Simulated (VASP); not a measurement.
# BaZrO3 (Pm-3m) in VASP: single point with r2SCAN+rVV10

Aim: the single point of BaZrO3 with r2SCAN+rVV10.

Program: VASP 6.6.1. These are calculated values, not measurements. Logs are shortened: lines on timing, memory, paths and dates and some standing lists are left out, and cuts for length are marked.

## 1. The cell of the first run

The structure is cubic, space group Pm-3m (No. 221). The conventional cell has a = 4.193 Å, b = 4.193 Å, c = 4.193 Å, α = 90.00°, β = 90.00°, γ = 90.00°. Ba (site symmetry m-3m) has 12 O at 2.97 Å and 8 Zr at 3.63 Å within 3.9 Å. Zr (site symmetry m-3m) has 6 O at 2.10 Å within 2.8 Å. O (site symmetry 4/mmm) has 2 Zr at 2.10 Å within 2.8 Å.

## 2. Single point, r2SCAN+rVV10

POSCAR reads:

```
BaZrO3
1.0
    4.1931639359      0.0000000000      0.0000000000
    0.0000000000      4.1931639359      0.0000000000
    0.0000000000      0.0000000000      4.1931639359
Ba Zr O
1 1 3
Direct
    0.0000000000      0.0000000000      0.0000000000
    0.5000000000      0.5000000000      0.5000000000
    0.5000000000      0.5000000000      0.0000000000
    0.0000000000      0.5000000000      0.5000000000
    0.5000000000      0.0000000000      0.5000000000
```

INCAR.step1 reads:

```
SYSTEM = BaZrO3
PREC = Accurate
ENCUT = 660
ISMEAR = 0
SIGMA = 0.02
LREAL = .False.
LASPH = .True.
NELM = 120
NBANDS = 28
GGA = PE
ALGO = Normal
EDIFF = 1E-5
LWAVE = .True.
LCHARG = .False.
GGA_COMPAT = .False.
```

INCAR.step2 reads:

```
SYSTEM = BaZrO3
PREC = Accurate
ENCUT = 660
EDIFF = 1E-6
ISMEAR = 0
SIGMA = 0.02
LREAL = .False.
LASPH = .True.
NELM = 120
ALGO = Normal
ISIF = 2
LWAVE = .False.
LCHARG = .True.
METAGGA = R2SCAN
LMIXTAU = .True.
LUSE_VDW = .True.
IVDW_NL = 2
BPARAM = 11.95
CPARAM = 0.0093
LELF = .True.
LVHAR = .True.
NBANDS = 28
ISTART = 1
GGA_COMPAT = .False.
```

KPOINTS reads:

```
Automatic mesh
0
Gamma
  6 6 6
  0 0 0
```

Potentials or basis: VASP PAW PBE potentials, release 64 (Ba_sv, Zr_sv, O).

Launch:

```
cat potpaw_PBE.64/Ba_sv/POTCAR potpaw_PBE.64/Zr_sv/POTCAR potpaw_PBE.64/O/POTCAR > POTCAR
cp INCAR.step1 INCAR
mpirun -np 1 vasp_std > vasp.out
cp INCAR.step2 INCAR
mpirun -np 1 vasp_std > vasp.out
```

OUTCAR:

```text
SYSTEM = BaZrO3
   PREC = Accurate
   ENCUT = 660
   EDIFF = 1E-6
   ISMEAR = 0
   LREAL = .False.
   LASPH = .True.
   NELM = 120
   ISIF = 2
   METAGGA = R2SCAN
   IVDW_NL = 2
   BPARAM = 11.95
   ISTART = 1

 ion  position               nearest neighbor table
   1  0.000  0.000  0.000-   3 2.97   4 2.97   5 2.97   4 2.97   5 2.97   3 2.97   4 2.97   4 2.97
                             3 2.97   5 2.97   5 2.97   3 2.97   2 3.63   2 3.63   2 3.63   2 3.63
   2  0.500  0.500  0.500-   3 2.10   4 2.10   5 2.10   3 2.10   5 2.10   4 2.10   1 3.63   1 3.63
                             1 3.63   1 3.63   1 3.63   1 3.63   1 3.63   1 3.63
   3  0.500  0.500  0.000-   2 2.10   2 2.10   1 2.97   1 2.97   1 2.97   1 2.97
   4  0.000  0.500  0.500-   2 2.10   2 2.10   1 2.97   1 2.97   1 2.97   1 2.97
   5  0.500  0.000  0.500-   2 2.10   2 2.10   1 2.97   1 2.97   1 2.97   1 2.97

  LATTYP: Found a simple cubic cell.
 ALAT       =     4.1931639359

  Lattice vectors:

 A1 = (   4.1931639359,   0.0000000000,   0.0000000000)
 A2 = (   0.0000000000,   4.1931639359,   0.0000000000)
 A3 = (   0.0000000000,   0.0000000000,   4.1931639359)

Analysis of symmetry for initial positions (statically):
=====================================================================
 Subroutine PRICEL returns:
 Original cell was already a primitive cell.

 Routine SETGRP: Setting up the symmetry group for a
 simple cubic supercell.

 Subroutine GETGRP returns: Found 48 space group operations
 (whereof 48 operations were pure point group operations)
 out of a pool of 48 trial point group operations.

The static configuration has the point symmetry O_h .

Analysis of symmetry for dynamics (positions and initial velocities):
=====================================================================
 Subroutine PRICEL returns:
 Original cell was already a primitive cell.

 Routine SETGRP: Setting up the symmetry group for a
 simple cubic supercell.

 Subroutine GETGRP returns: Found 48 space group operations
 (whereof 48 operations were pure point group operations)
 out of a pool of 48 trial point group operations.

The dynamic configuration has the point symmetry O_h .

 Subroutine INISYM returns: Found 48 space group operations
 (whereof 48 operations are pure point group operations),
 and found     1 'primitive' translations

----------------------------------------------------------------------------------------

                                     Primitive cell

  volume of cell :      73.7268

  direct lattice vectors                    reciprocal lattice vectors
     4.193163936  0.000000000  0.000000000     0.238483402  0.000000000  0.000000000
     0.000000000  4.193163936  0.000000000     0.000000000  0.238483402  0.000000000
     0.000000000  0.000000000  4.193163936     0.000000000  0.000000000  0.238483402

  length of vectors
     4.193163936  4.193163936  4.193163936     0.238483402  0.238483402  0.238483402

  position of ions in fractional coordinates (direct lattice)
     0.000000000  0.000000000  0.000000000
     0.500000000  0.500000000  0.500000000
     0.500000000  0.500000000  0.000000000
     0.000000000  0.500000000  0.500000000
     0.500000000  0.000000000  0.500000000

  ion indices of the primitive-cell ions
   primitive index   ion index
                 1           1
                 2           2
                 3           3
                 4           4
                 5           5

----------------------------------------------------------------------------------------

 KPOINTS: Automatic mesh

Automatic generation of k-mesh.
 Grid dimensions read from file:
 generate k-points for:    6    6    6

 Generating k-lattice:

  Cartesian coordinates                     Fractional coordinates (reciprocal lattice)
     0.039747234  0.000000000  0.000000000     0.166666667  0.000000000  0.000000000
     0.000000000  0.039747234  0.000000000     0.000000000  0.166666667  0.000000000
     0.000000000  0.000000000  0.039747234     0.000000000  0.000000000  0.166666667

  Length of vectors
     0.039747234  0.039747234  0.039747234

  Shift w.r.t. Gamma in fractional coordinates (k-lattice)
     0.000000000  0.000000000  0.000000000

 Subroutine IBZKPT returns following result:
 ===========================================

 Found     20 irreducible k-points:

 Following reciprocal coordinates:
            Coordinates               Weight
  0.000000  0.000000  0.000000      1.000000
  0.166667  0.000000  0.000000      6.000000
  0.333333  0.000000  0.000000      6.000000
  0.500000  0.000000  0.000000      3.000000
  0.166667  0.166667  0.000000     12.000000
  0.333333  0.166667  0.000000     24.000000
[... 12 lines left out ...]
  0.500000  0.500000  0.333333      6.000000
  0.500000  0.500000  0.500000      1.000000
   k-points           NKPTS =     20   k-points in BZ     NKDIM =     20   number of bands    NBANDS=     28
   number of dos      NEDOS =    301   number of ions     NIONS =      5
   total plane-waves  NPLWV =  46656
   dimension x,y,z NGX =    36 NGY =   36 NGZ =   36
   dimension x,y,z NGXF=    72 NGYF=   72 NGZF=   72
   ions per type =               1   1   3
   NGX,Y,Z   is equivalent  to a cutoff of  14.27, 14.27, 14.27 a.u.
   NGXF,Y,Z  is equivalent  to a cutoff of  28.55, 28.55, 28.55 a.u.
 SYSTEM =  BaZrO3
   PREC   = accura    normal or accurate (medium, high low for compatibility)
   ISTART =      1    job   : 0-new  1-cont  2-samecut
   ICHARG =      0    charge: 1-file 2-atom 10-const
   ISPIN  =      1    spin polarized calculation?
   LNONCOLLINEAR =      F non collinear calculations
   LSORBIT =      F    spin-orbit coupling
   LASPH  =      T    aspherical Exc in radial PAW
   ENCUT  =  660.0 eV  48.51 Ry    6.96 a.u.   8.78  8.78  8.78*2*pi/ulx,y,z
   NELM   =    120;   NELMIN=  2; NELMDL=  0     # of ELM steps
   EDIFF  = 0.1E-05   stopping-criterion for ELM
   LREAL  =      F    real-space projection
[... 7 lines left out ...]
   TEBEG  =    0.0;   TEEND  =   0.0 temperature during run
   PSTRESS=    0.0 pullay stress
   NELECT =      40.0000    total number of electrons
   NUPDOWN=      -1.0000    fix difference up-down
   EMIN   =  10.00;   EMAX   =-10.00  energy-range for DOS
   EFERMI =   0.00;   METHOD = LEGACY
   ISMEAR =     0;   SIGMA  =   0.02  broadening in eV -4-tet -1-fermi 0-gaus
   EFERMI_NEDOS =   21; number of points for ismear=-14 and -15
   IALGO  =     38    algorithm
   IMIX   =      4    mixing-type and parameters
     AMIX     =   0.40;   BMIX     =  1.00
     AMIX_MAG =   1.60;   BMIX_MAG =  1.00
  volume/ion in A,a.u.               =      14.75        99.51
  Fermi-wavevector in a.u.,A,eV,Ry     =   1.335220  2.523201 24.256654  1.782814
  Thomas-Fermi vector in A             =   2.463941
   LORBIT       =      0    0 simple, 1 ext, 2 COOP (PROOUT), +10 PAW based schemes
   METAGGA = R2SCAN    functional components
   LHFCALC =     F    Hartree Fock is set to
   AEXX    =    0.0000 exact exchange contribution
   IVDW_NL    =     2    kernel type
   BPARAM     =11.9500
   IVDW    =     0    specifies the selected vdW correction
   LEPSILON=     F    determine dielectric tensor
   LRPA    =     F    only Hartree local field effects (RPA)
 non-spin polarized calculation
 Gauss-broadening in eV      SIGMA  =   0.02
  energy-cutoff  :      660.00
  volume of cell :       73.73
 maximum number of plane-waves:      2897
 NGX is ok and might be reduce to    36
   NGX = 17   NGY = 17   NGZ = 17

 number of electron      40.0000010 magnetization

 Free energy of the ion-electron system (eV)
  ---------------------------------------------------
  ext. energy  EPLUGINS =         0.00000000
  ---------------------------------------------------
  free energy    TOTEN  =       -84.20908540 eV

  energy without entropy =      -84.20908540  energy(sigma->0) =      -84.20908540

 E-fermi :   3.6704     XC(G=0): -11.4362

 val. band max:        3.4564161449   @ k =   0.5000   0.5000   0.5000
 cond. band min:       7.1447890343   @ k =   0.0000   0.0000   0.0000
 fundamental gap:      3.6883728894
 Fermi energy:         3.6703782445

 k-point     1 :       0.0000    0.0000    0.0000
  band No.  band energies     occupation
      1     -45.0357      2.00000
      2     -22.5101      2.00000
      3     -22.4815      2.00000
      4     -22.4815      2.00000
      5     -22.4815      2.00000
      6     -13.8820      2.00000
[... 20 lines left out ...]
     27      11.4322      0.00000
     28      11.4322      0.00000

 k-point     2 :       0.1667    0.0000    0.0000
  band No.  band energies     occupation
      1     -45.0347      2.00000
      2     -22.6505      2.00000
      3     -22.4797      2.00000
      4     -22.4797      2.00000
      5     -22.3986      2.00000
      6     -13.8886      2.00000
[... 20 lines left out ...]
     27      11.4337      0.00000
     28      12.2634      0.00000

 k-point     3 :       0.3333    0.0000    0.0000
  band No.  band energies     occupation
      1     -45.0328      2.00000
      2     -22.8161      2.00000
      3     -22.4762      2.00000
      4     -22.4762      2.00000
      5     -22.3412      2.00000
      6     -13.9906      2.00000
[... 20 lines left out ...]
     27      11.6828      0.00000
     28      12.0471      0.00000

 k-point     4 :       0.5000    0.0000    0.0000
  band No.  band energies     occupation
      1     -45.0319      2.00000
      2     -22.8885      2.00000
      3     -22.4744      2.00000
      4     -22.4744      2.00000
      5     -22.3198      2.00000
      6     -14.0476      2.00000
[... 454 lines left out ...]
     27      12.2919      0.00000
     28      12.9953      0.00000

 k-point    19 :       0.5000    0.5000    0.3333
  band No.  band energies     occupation
      1     -45.0253      2.00000
      2     -22.7545      2.00000
      3     -22.7545      2.00000
      4     -22.6843      2.00000
      5     -22.3826      2.00000
      6     -12.9386      2.00000
[... 20 lines left out ...]
     27      12.5621      0.00000
     28      13.3199      0.00000

 k-point    20 :       0.5000    0.5000    0.5000
  band No.  band energies     occupation
      1     -45.0244      2.00000
      2     -22.7521      2.00000
      3     -22.7521      2.00000
      4     -22.7521      2.00000
      5     -22.3733      2.00000
      6     -12.6456      2.00000
[... 20 lines left out ...]
     27      13.1950      0.00000
     28      13.1950      0.00000

------------------------ aborting loop because EDIFF is reached ----------------------------------------

  FORCE on cell =-STRESS in cart. coord.  units (eV):
  Direction    XX          YY          ZZ          XY          YZ          ZX
  --------------------------------------------------------------------------------------
  -------------------------------------------------------------------------------------
  Total        0.5060958      0.5060958      0.5060958      0.0000000     -0.0000000      0.0000000
  in kB       10.9981036     10.9981036     10.9981036      0.0000000     -0.0000000      0.0000000
  external PRESSURE =      10.9981036 kB  Pullay stress =       0.0000000 kB

 VOLUME and BASIS-vectors are now :
 -----------------------------------------------------------------------------
  energy-cutoff  :      660.00
  volume of cell :       73.73
      direct lattice vectors                 reciprocal lattice vectors
     4.193163936  0.000000000  0.000000000     0.238483402  0.000000000  0.000000000
     0.000000000  4.193163936  0.000000000     0.000000000  0.238483402  0.000000000
     0.000000000  0.000000000  4.193163936     0.000000000  0.000000000  0.238483402

 POSITION                                       TOTAL-FORCE (eV/Angst)
 -----------------------------------------------------------------------------------
      0.00000      0.00000      0.00000         0.000000      0.000000      0.000000
      2.09658      2.09658      2.09658         0.000000      0.000000      0.000000
      2.09658      2.09658      0.00000         0.000000      0.000000      0.000000
      0.00000      2.09658      2.09658         0.000000      0.000000      0.000000
      2.09658      0.00000      2.09658         0.000000      0.000000      0.000000
 -----------------------------------------------------------------------------------
    total drift:                                0.000000      0.000000      0.000000

  FREE ENERGIE OF THE ION-ELECTRON SYSTEM (eV)
  ---------------------------------------------------
  free  energy   TOTEN  =       -84.2090854013 eV

  energy  without entropy=      -84.2090854013  energy(sigma->0) =      -84.20908540
```

It took 7.7 min on 1 thread of Intel Xeon 8481C, shared host; peak memory 0.43 GiB.

Results:

```yaml
Free_energy: -84.2091 eV
Pressure: 1.1 GPa
Band_gap_on_the_k_mesh: 3.69 eV (least direct gap 3.93 eV)
```

Levels at points of the mesh, in eV from the valence-band top:
| k point | band 18 | band 19 | band 20 | band 21 | band 22 | band 23 |
| --- | --- | --- | --- | --- | --- | --- |
| (0.00, 0.00, 0.00) | -0.25 | -0.25 | -0.25 | 3.69 | 3.69 | 3.69 |
| (0.50, 0.00, 0.00) | -1.70 | -0.49 | -0.49 | 4.13 | 6.22 | 6.22 |
| (0.50, 0.50, 0.00) | -0.95 | -0.83 | -0.08 | 6.19 | 6.19 | 6.97 |
| (0.50, 0.50, 0.50) | 0.00 | 0.00 | 0.00 | 6.59 | 6.59 | 6.59 |

Caveat: the PAW data sets were made with another functional, which shifts forces and pressure a little; spin-orbit coupling is left out, which moves the levels of the heavy elements. A k mesh can miss the band edges.
